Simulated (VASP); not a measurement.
# Si10NO24 (a cell with a defect) in VASP: further runs

Runs on Si10NO24 (a cell with a defect). Level: PBE. Tasks: single point.

Everything below comes from runs of VASP 6.6.1. Logs are shortened: lines on timing, memory, paths and dates and some standing lists are left out, and cuts for length are marked.

## Step 1: The cell of the first run

The cell holds a defect, 35 atoms: a = 7.454 Å, b = 7.454 Å, c = 10.042 Å, α = 70.32°, β = 70.32°, γ = 71.37°.

## Step 2: Single point, PBE, collinear spin

INCAR reads:

```
SYSTEM = Si10NO24
  PREC = Accurate
  ENCUT = 520
  EDIFF = 1E-6
  ISMEAR = 0
  SIGMA = 0.01
  LREAL = Auto
  LASPH = .True.
  NELM = 200
  ALGO = Normal
  ISIF = 2
  LWAVE = .False.
  LCHARG = .False.
  ISPIN = 2
  MAGMOM = 0 0 0 0 0 0 0 0 0 0 -0.04 0.02 0 0.02 0 0 0.36 0.39 0 0.01 -0.01 -0.02 -0.01 0 -0.03 0 0.67 -0.01 0 0 0.02 -0.6 0 0.04 0.04
  LORBIT = 11
  NUPDOWN = 1.0
  GGA = PE
  NBANDS = 122
  GGA_COMPAT = .False.
```

KPOINTS reads:

```
Automatic mesh
0
Gamma
  1 1 1
  0.25 0.25 0.25
```

POSCAR reads:

```
Si10NO24
1.0
   -2.5104095100      4.3481568300      5.5092742100
    5.0208190300      0.0000000000      5.5092742100
    5.0208190300      8.6963136500      0.0000000000
Si N O
10 1 24
Direct
    0.4049040000      0.9284293300      0.0357853300
    0.0000000000      0.0000000000      0.2617626700
    0.5000000000      0.5000000000      0.0117626700
    0.0950960000      0.5715706700      0.4524520000
    0.5950960000      0.0715706700      0.2024520000
    0.4049040000      0.9284293300      0.5357853300
    0.9049040000      0.4284293300      0.7857853300
    0.0000000000      0.0000000000      0.7617626700
    0.0950960000      0.5715706700      0.9524520000
    0.5950960000      0.0715706700      0.7024520000
    0.9049040000      0.4284293300      0.2857853300
    0.0622038000      0.4766467000      0.3409667000
    0.5622038000      0.9766467000      0.0909667000
    0.0640233200      0.8081605100      0.3886982900
    0.5640233200      0.3081605100      0.1386982900
    0.1820486300      0.0234685400      0.1161971300
    0.6820486300      0.5234685400      0.3661971300
    0.3179513700      0.4765314600      0.4689557200
    0.8179513700      0.9765314600      0.2189557200
    0.4359766800      0.6918394900      0.0747902100
    0.9359766800      0.1918394900      0.3247902100
    0.4377962000      0.0233533000      0.3603919500
    0.9377962000      0.5233533000      0.1103919500
    0.0622038000      0.4766467000      0.8409667000
    0.5622038000      0.9766467000      0.5909667000
    0.0640233200      0.8081605100      0.8886982900
    0.5640233200      0.3081605100      0.6386982900
    0.1820486300      0.0234685400      0.6161971300
    0.6820486300      0.5234685400      0.8661971300
    0.3179513700      0.4765314600      0.9689557200
    0.8179513700      0.9765314600      0.7189557200
    0.4359766800      0.6918394900      0.5747902100
    0.9359766800      0.1918394900      0.8247902100
    0.4377962000      0.0233533000      0.8603919500
    0.9377962000      0.5233533000      0.6103919500
```

Potentials or basis: VASP PAW PBE potentials, release 64 (Si, N, O).

Run with:

```sh
$ cat potpaw_PBE.64/Si/POTCAR potpaw_PBE.64/N/POTCAR potpaw_PBE.64/O/POTCAR > POTCAR
$ mpirun -np 1 vasp_std > vasp.out
```

OUTCAR:

```text
SYSTEM = Si10NO24
   PREC = Accurate
   ENCUT = 520
   EDIFF = 1E-6
   ISMEAR = 0
   LREAL = Auto
   LASPH = .True.
   NELM = 200
   ISIF = 2
   ISPIN = 2
   LORBIT = 11
   NUPDOWN = 1.0
   GGA = PE

 ion  position               nearest neighbor table
   1  0.405  0.928  0.036-  34 1.63  16 1.63  20 1.63  13 1.63   3 3.12  10 3.12   2 3.12   5 3.12

   2  0.000  0.000  0.262-  14 1.63  21 1.63  19 1.63  16 1.63   4 3.12   5 3.12   1 3.12
   3  0.500  0.500  0.012-  15 1.63  20 1.63  30 1.63  29 1.63   1 3.12   5 3.12   9 3.12   7 3.12

   4  0.095  0.572  0.452-  12 1.63  18 1.63  14 1.63  35 1.63   2 3.12   7 3.12
   5  0.595  0.072  0.202-  13 1.63  19 1.63  15 1.63  22 1.63   3 3.12   6 3.12   2 3.12   1 3.12

   6  0.405  0.928  0.536-  22 1.63  28 1.63  32 1.63  25 1.63   5 3.12   8 3.12  10 3.12
   7  0.905  0.428  0.786-  35 1.63  29 1.63  33 1.63  24 1.63   8 3.12   4 3.12   3 3.12   9 3.12

   8  0.000  0.000  0.762-  26 1.63  33 1.63  31 1.63  28 1.63   7 3.12   9 3.12  10 3.12   6 3.12

   9  0.095  0.572  0.952-  24 1.63  30 1.63  26 1.63  23 1.63   8 3.12   3 3.12   7 3.12
  10  0.595  0.072  0.702-  25 1.63  31 1.63  27 1.63  34 1.63   1 3.12   8 3.12   6 3.12
  11  0.905  0.428  0.286-  23 1.63  17 1.63  21 1.63  12 1.63
  12  0.062  0.477  0.341-   4 1.63  11 1.63
  13  0.562  0.977  0.091-   5 1.63   1 1.63
  14  0.064  0.808  0.389-   2 1.63   4 1.63
  15  0.564  0.308  0.139-   3 1.63   5 1.63
  16  0.182  0.023  0.116-   1 1.63   2 1.63
  17  0.682  0.523  0.366-  11 1.63
  18  0.318  0.477  0.469-   4 1.63
  19  0.818  0.977  0.219-   5 1.63   2 1.63
  20  0.436  0.692  0.075-   3 1.63   1 1.63
  21  0.936  0.192  0.325-   2 1.63  11 1.63
  22  0.438  0.023  0.360-   6 1.63   5 1.63
  23  0.938  0.523  0.110-  11 1.63   9 1.63
  24  0.062  0.477  0.841-   9 1.63   7 1.63
  25  0.562  0.977  0.591-  10 1.63   6 1.63
  26  0.064  0.808  0.889-   8 1.63   9 1.63
  27  0.564  0.308  0.639-  10 1.63
  28  0.182  0.023  0.616-   6 1.63   8 1.63
  29  0.682  0.523  0.866-   7 1.63   3 1.63
  30  0.318  0.477  0.969-   9 1.63   3 1.63
  31  0.818  0.977  0.719-  10 1.63   8 1.63
  32  0.436  0.692  0.575-   6 1.63
  33  0.936  0.192  0.825-   8 1.63   7 1.63
  34  0.438  0.023  0.860-   1 1.63  10 1.63
  35  0.938  0.523  0.610-   7 1.63   4 1.63

  LATTYP: Found a base centered monoclinic cell.
 ALAT       =    12.1085520629
 B/A-ratio  =     0.7181959996
 C/A-ratio  =     0.8293013073
 COS(beta)  =    -0.4146506542

  Lattice vectors:

 A1 = (   2.5104095100,  -4.3481568300,  -5.5092742100)
 A2 = (  -5.0208190300,   0.0000000000,  -5.5092742100)
 A3 = (   5.0208190300,   8.6963136500,   0.0000000000)

Analysis of symmetry for initial positions (statically):
=====================================================================
 Subroutine PRICEL returns:
 Original cell was already a primitive cell.

 Routine SETGRP: Setting up the symmetry group for a
 base centered monoclinic supercell.

 Subroutine GETGRP returns: Found  1 space group operations
 (whereof  1 operations were pure point group operations)
 out of a pool of  4 trial point group operations.

The static configuration has the point symmetry C_1 .

Analysis of symmetry for dynamics (positions and initial velocities):
=====================================================================
 Subroutine PRICEL returns:
 Original cell was already a primitive cell.

 Routine SETGRP: Setting up the symmetry group for a
 base centered monoclinic supercell.

 Subroutine GETGRP returns: Found  1 space group operations
 (whereof  1 operations were pure point group operations)
 out of a pool of  4 trial point group operations.

The dynamic configuration has the point symmetry C_1 .

Analysis of structural, dynamic, and magnetic symmetry:
=====================================================================
 Subroutine PRICEL returns:
 Original cell was already a primitive cell.

 Routine SETGRP: Setting up the symmetry group for a
 base centered monoclinic supercell.

 Subroutine GETGRP returns: Found  1 space group operations
 (whereof  1 operations were pure point group operations)
 out of a pool of  4 trial point group operations.

The overall configuration has the point symmetry C_1 .
[... 125 lines left out ...]
   total plane-waves  NPLWV = 250880
   dimension x,y,z NGX =    56 NGY =   56 NGZ =   80
   dimension x,y,z NGXF=   112 NGYF=  112 NGZF=  160
   ions per type =              10   1  24
   NGX,Y,Z   is equivalent  to a cutoff of  12.49, 12.49, 13.24 a.u.
   NGXF,Y,Z  is equivalent  to a cutoff of  24.98, 24.98, 26.49 a.u.
 SYSTEM =  Si10NO24
   PREC   = accura    normal or accurate (medium, high low for compatibility)
   ISTART =      0    job   : 0-new  1-cont  2-samecut
   ICHARG =      2    charge: 1-file 2-atom 10-const
   ISPIN  =      2    spin polarized calculation?
   LNONCOLLINEAR =      F non collinear calculations
   LSORBIT =      F    spin-orbit coupling
   LASPH  =      T    aspherical Exc in radial PAW
   ENCUT  =  520.0 eV  38.22 Ry    6.18 a.u.  13.86 13.86 18.67*2*pi/ulx,y,z
   NELM   =    200;   NELMIN=  2; NELMDL= -5     # of ELM steps
   EDIFF  = 0.1E-05   stopping-criterion for ELM
   LREAL  =      T    real-space projection
   EDIFFG = 0.1E-04   stopping-criterion for IOM
   NSW    =      0    number of steps for IOM
   IBRION =     -1    ionic relax: 0-MD 1-quasi-New 2-CG
   NFREE  =      0    steps in history (QN), initial steepest desc. (CG)
   ISIF   =      2    stress and relaxation
   ISYM   =      2    0-nonsym 1-usesym 2-fastsym
   POTIM  = 0.5000    time-step for ionic-motion
   TEBEG  =    0.0;   TEEND  =   0.0 temperature during run
   PSTRESS=    0.0 pullay stress
   NELECT =     189.0000    total number of electrons
   NUPDOWN=       1.0000    fix difference up-down
   EMIN   =  10.00;   EMAX   =-10.00  energy-range for DOS
   EFERMI =   0.00;   METHOD = LEGACY
   ISMEAR =     0;   SIGMA  =   0.01  broadening in eV -4-tet -1-fermi 0-gaus
   EFERMI_NEDOS =   21; number of points for ismear=-14 and -15
   IALGO  =     38    algorithm
   IMIX   =      4    mixing-type and parameters
     AMIX     =   0.40;   BMIX     =  1.00
     AMIX_MAG =   1.60;   BMIX_MAG =  1.00
  volume/ion in A,a.u.               =      13.75        92.76
  Fermi-wavevector in a.u.,A,eV,Ry     =   1.198995  2.265772 19.559587  1.437589
  Thomas-Fermi vector in A             =   2.334869
   LORBIT       =     11    0 simple, 1 ext, 2 COOP (PROOUT), +10 PAW based schemes
   GGA     = PE    functional components
   LHFCALC =     F    Hartree Fock is set to
   AEXX    =    0.0000 exact exchange contribution
   IVDW    =     0    specifies the selected vdW correction
   LEPSILON=     F    determine dielectric tensor
   LRPA    =     F    only Hartree local field effects (RPA)
 spin polarized calculation
 Gauss-broadening in eV      SIGMA  =   0.01
  energy-cutoff  :      520.00
  volume of cell :      481.10
 maximum number of plane-waves:     12934
 NGX is ok and might be reduce to    56
   NGX = 27   NGY = 27   NGZ = 37

 number of electron     189.0000026 magnetization       1.0000000

 Free energy of the ion-electron system (eV)
  ---------------------------------------------------
  ext. energy  EPLUGINS =         0.00000000
  ---------------------------------------------------
  free energy    TOTEN  =      -253.01389267 eV

  energy without entropy =     -253.01389267  energy(sigma->0) =     -253.01389267

 E-fermi :   0.5809     XC(G=0):  -8.7269

 val. band max:        0.4613755622   @ k =   0.2500   0.2500   0.2500
 cond. band min:       0.8768266533   @ k =   0.2500   0.2500   0.2500
 fundamental gap:      0.4154510911
 Fermi energy:         0.4682127359

 spin component 1

 k-point     1 :       0.2500    0.2500    0.2500
  band No.  band energies     occupation
      1     -20.2311      1.00000
      2     -19.1993      1.00000
      3     -18.9826      1.00000
      4     -18.8215      1.00000
      5     -18.6771      1.00000
      6     -18.6047      1.00000
[... 98 lines left out ...]
    105       8.6896      0.00000
    106       8.8138      0.00000
 Fermi energy:         0.5809455168

 spin component 2

 k-point     1 :       0.2500    0.2500    0.2500
  band No.  band energies     occupation
      1     -20.2253      1.00000
      2     -19.1888      1.00000
      3     -18.9756      1.00000
      4     -18.7921      1.00000
      5     -18.6711      1.00000
      6     -18.5979      1.00000
[... 98 lines left out ...]
    105       8.6757      0.00000
    106       8.8244      0.00000
 [bands above 106 left out]

------------------------ aborting loop because EDIFF is reached ----------------------------------------

  FORCE on cell =-STRESS in cart. coord.  units (eV):
  Direction    XX          YY          ZZ          XY          YZ          ZX
  --------------------------------------------------------------------------------------
  -------------------------------------------------------------------------------------
  Total       -3.8937586     -4.7117714     -6.3848342      0.0387148     -0.5988363      1.6366126
  in kB      -12.9671775    -15.6913623    -21.2630745      0.1289299     -1.9942727      5.4503242
  external PRESSURE =     -16.6405381 kB  Pullay stress =       0.0000000 kB

 VOLUME and BASIS-vectors are now :
 -----------------------------------------------------------------------------
  energy-cutoff  :      520.00
  volume of cell :      481.10
      direct lattice vectors                 reciprocal lattice vectors
    -2.510409510  4.348156830  5.509274210    -0.099585346  0.057495626  0.090756056
     5.020819030  0.000000000  5.509274210     0.099585346 -0.057495626  0.090756056
     5.020819030  8.696313650  0.000000000     0.049792673  0.086243439 -0.045378028

 POSITION                                       TOTAL-FORCE (eV/Angst)
 -----------------------------------------------------------------------------------
      3.82467      2.07179      7.34570         0.073274      0.361010     -0.037848
      1.31426      2.27637      0.00000        -1.392256     -0.937907     -0.065798
      1.31426      2.27637      5.50927        -0.059680      0.183715     -0.089195
      4.90270      4.34816      3.67285         1.648412      1.072719     -0.155916
     -0.11812      4.34816      3.67285         0.220754      0.006561     -0.124529
      6.33508      6.41994      7.34570         0.355584     -0.531761      0.529277
[... 27 lines left out ...]
      3.33808      9.38584      2.54060         0.028739     -0.100857     -0.007854
      3.33808      9.38584      8.04987         0.071514      0.170994      0.023038
 -----------------------------------------------------------------------------------
    total drift:                                0.006239     -0.024473      0.019656

  FREE ENERGIE OF THE ION-ELECTRON SYSTEM (eV)
  ---------------------------------------------------
  free  energy   TOTEN  =      -253.0138926652 eV

  energy  without entropy=     -253.0138926652  energy(sigma->0) =     -253.01389267

 total charge

# of ion       s       p       d       tot
------------------------------------------
    1        0.637   0.976   0.000   1.613
    2        0.639   0.971   0.000   1.610
    3        0.636   0.976   0.000   1.612
    4        0.660   0.992   0.000   1.653
    5        0.636   0.975   0.000   1.611
    6        0.655   0.998   0.000   1.653
[... 27 lines left out ...]
   34        1.550   3.676   0.000   5.225
   35        1.549   3.674   0.000   5.224
--------------------------------------------------
tot         45.181  97.498   0.000 142.679

 magnetization (x)

# of ion       s       p       d       tot
------------------------------------------
    1       -0.000   0.000   0.000   0.000
    2       -0.001  -0.002   0.000  -0.003
    3       -0.000   0.000   0.000   0.000
    4       -0.004  -0.008   0.000  -0.013
    5        0.000   0.000   0.000   0.000
    6        0.004   0.006   0.000   0.009
[... 27 lines left out ...]
   34        0.001   0.042   0.000   0.044
   35        0.000   0.036   0.000   0.036
--------------------------------------------------
tot         -0.016   0.832   0.000   0.817
```

Wall time 18 min (1 thread of Oxide Virtual Turin-like, shared host); peak memory 0.76 GiB.

What came out:

```
Free energy                                           : -253.0139 eV
Pressure                                              : -1.7 GPa
Largest force                                         : 5.225 eV/Å
Net moment                                            : 1.00 μB per cell
Site moments                                          : Si +0.00, -0.00, -0.01, +0.01 (each value once); N -0.04; O +0.02, -0.00, +0.00, +0.35, +0.39, +0.01, -0.01, -0.02, -0.03, +0.67, -0.59, +0.04 (each value once) μB
Valence electrons inside the program's atomic spheres : Si 1.61, 1.65 (each value once); N 3.22; O 5.00, 5.23, 5.22, 4.65, 4.90, 4.88, 4.89 (each value once)
```

Forces on the atoms (eV/Å):
```
Si   0.073  0.361 -0.038
Si  -1.392 -0.938 -0.066
Si  -0.060  0.184 -0.089
Si   1.648  1.073 -0.156
Si   0.221  0.007 -0.125
Si   0.356 -0.532  0.529
Si  -0.082 -0.273 -0.146
Si   0.056 -0.303  0.180
Si  -1.335  0.150  1.306
Si  -0.492  0.203 -0.260
N    2.504 -0.758 -0.880
O   -2.674 -2.801 -2.021
O   -0.032 -0.104 -0.013
O    0.448 -0.411  0.413
O   -0.067 -0.113  0.011
O    0.057  0.000 -0.038
O   -4.684  1.166  2.001
O   -0.434 -0.222  0.083
O   -0.007  0.195  0.191
O    0.047 -0.135  0.085
O    3.363  0.442  2.009
O    0.054 -0.131  0.077
O    1.921  2.050 -2.489
O    0.379  0.282 -0.074
O   -0.290  0.056 -0.133
O    0.024  0.195 -0.274
O    0.611 -0.289  0.430
O    0.373 -0.074 -0.090
O    0.010  0.034  0.053
O    0.089 -0.075 -0.066
O   -0.270  0.248 -0.059
O   -0.489  0.379 -0.353
O   -0.026  0.066 -0.013
O    0.029 -0.101 -0.008
O    0.072  0.171  0.023
```

Stress tensor (GPa, compression positive):
```
-1.30  0.01  0.55
 0.01 -1.57 -0.20
 0.55 -0.20 -2.13
```

Caveat: the k points lie up to 0.92 Å⁻¹ apart, too coarse for converged energies, forces and pressures; the total moment is fixed, so each spin has its own Fermi level and the state may be an excited one.

## Step 3: Single point, PBE, collinear spin

INCAR reads:

```
PREC = Accurate
ENCUT = 520
EDIFF = 1E-6
ISMEAR = 0
SIGMA = 0.01
LREAL = Auto
LASPH = True
NELM = 200
ALGO = Normal
ISIF = 2
LWAVE = False
LCHARG = True
ISPIN = 2
MAGMOM = 0 0 0 0 0 0 0 0 0 0 -0.06 0.01 0 0.02 0 0 0.37 0.56 0 0.01 -0.02 0.02 -0.02 0 0.07 0 0.7 0.03 0 0 0.02 0.66 0 0.04 0.04
LORBIT = 11
NUPDOWN = 3.0
GGA = PE
LELF = True
LVHAR = True
NBANDS = 122
GGA_COMPAT = False
```

KPOINTS is that of step 2.

POSCAR is that of step 2.

Potentials or basis: VASP PAW PBE potentials, release 64 (Si, N, O).

Run with:

```sh
$ cat potpaw_PBE.64/Si/POTCAR potpaw_PBE.64/N/POTCAR potpaw_PBE.64/O/POTCAR > POTCAR
$ mpirun -np 1 vasp_std > vasp.out
```

Run time: 11 min. Hardware: 1 thread of Oxide Virtual Turin-like, shared host; peak memory 0.74 GiB.

Results (log left out):

```
Free energy                                           : -253.0993 eV
Pressure                                              : -1.7 GPa
Largest force                                         : 5.008 eV/Å
Net moment                                            : 3.00 μB per cell
Site moments                                          : Si +0.00, -0.00, -0.01 (each value once); N -0.06; O +0.01, +0.00, +0.02, +0.36, +0.56, -0.02, +0.07, +0.69, +0.03, +0.66, +0.04 (each value once) μB
Valence electrons inside the program's atomic spheres : Si 1.61, 1.65 (each value once); N 3.22; O 5.00, 5.23, 5.22, 4.65, 4.89, 4.88 (each value once)
```

Forces on the atoms (eV/Å):
```
Si   0.072  0.371 -0.036
Si  -1.407 -0.942 -0.082
Si  -0.079  0.179 -0.075
Si   1.698  0.936 -0.150
Si   0.246  0.007 -0.131
Si   0.246 -0.567  0.552
Si  -0.039 -0.283 -0.171
Si   0.130 -0.272  0.117
Si  -1.332  0.184  1.284
Si  -0.477  0.240 -0.247
N    2.414 -0.655 -0.766
O   -2.636 -2.795 -1.963
O   -0.035 -0.107 -0.013
O    0.452 -0.401  0.408
O   -0.069 -0.116  0.012
O    0.065 -0.002 -0.039
O   -4.515  1.120  1.855
O   -0.359 -0.087  0.164
O   -0.013  0.201  0.192
O    0.051 -0.141  0.089
O    3.393  0.431  1.982
O    0.056 -0.120  0.138
O    1.898  2.005 -2.466
O    0.369  0.276 -0.062
O   -0.243  0.045 -0.105
O    0.022  0.173 -0.256
O    0.596 -0.221  0.413
O    0.275 -0.033 -0.131
O    0.004  0.055  0.064
O    0.098 -0.085 -0.072
O   -0.305  0.240 -0.034
O   -0.602  0.280 -0.469
O   -0.055  0.063 -0.009
O    0.031 -0.129 -0.008
O    0.050  0.151  0.017
```

Stress tensor (GPa, compression positive):
```
-1.46 -0.05  0.44
-0.05 -1.52 -0.23
 0.44 -0.23 -2.01
```

Caveat: the k points lie up to 0.92 Å⁻¹ apart, too coarse for converged energies, forces and pressures; the total moment is fixed, so each spin has its own Fermi level and the state may be an excited one.
